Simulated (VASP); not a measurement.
Runs of VASP 6.6.1 on Ni. The structure is that of space group Fm-3m (No. 225), or close to it. The cells are those of the table. 

```tsv
cell	k mesh for the DOS	occupations for the DOS	gap on the mesh (eV)	pressure (GPa)	moment (μB)
a = 2.492 Å, angles 60.0°, 1 atom	-	-	none	-1.1	0.63
a = 2.537 Å, angles 60.0°, 1 atom	-	-	none	(a)	(b)
a = 2.463 Å, angles 60.0°, 1 atom	-	-	none	6.4	0.62
a = 2.437 Å, angles 60.0°, 1 atom	-	-	none	14.1	0.62
a = 2.488 Å, angles 60.0°, 1 atom	30 × 30 × 30	tetrahedron	-	-	0.63
```

Alike in all rows: task single point; level PBE; potentials or basis VASP PAW PBE potentials, release 64 (Ni); spin collinear, ferromagnetic start; k mesh 20 × 20 × 20; cutoff (eV) 520; smearing gaussian 0.1 eV.

Q: Estimate the missing entries.

A: (a) -10.1; (b) 0.64.

Caveats: the cell stands under pressure (at least some runs); the cell stands under tension (at least some runs).

A gap of «none» marks levels without a gap at the run's occupations.

Cost: 5 timed runs behind this needed 56 s to 2.6 min of wall time each (median 77 s), on one MPI rank of AMD EPYC 7R13 (Zen 3). Launch command: `mpirun -np 1 vasp_std > vasp.out`. The hosts were shared, so the times are rough.
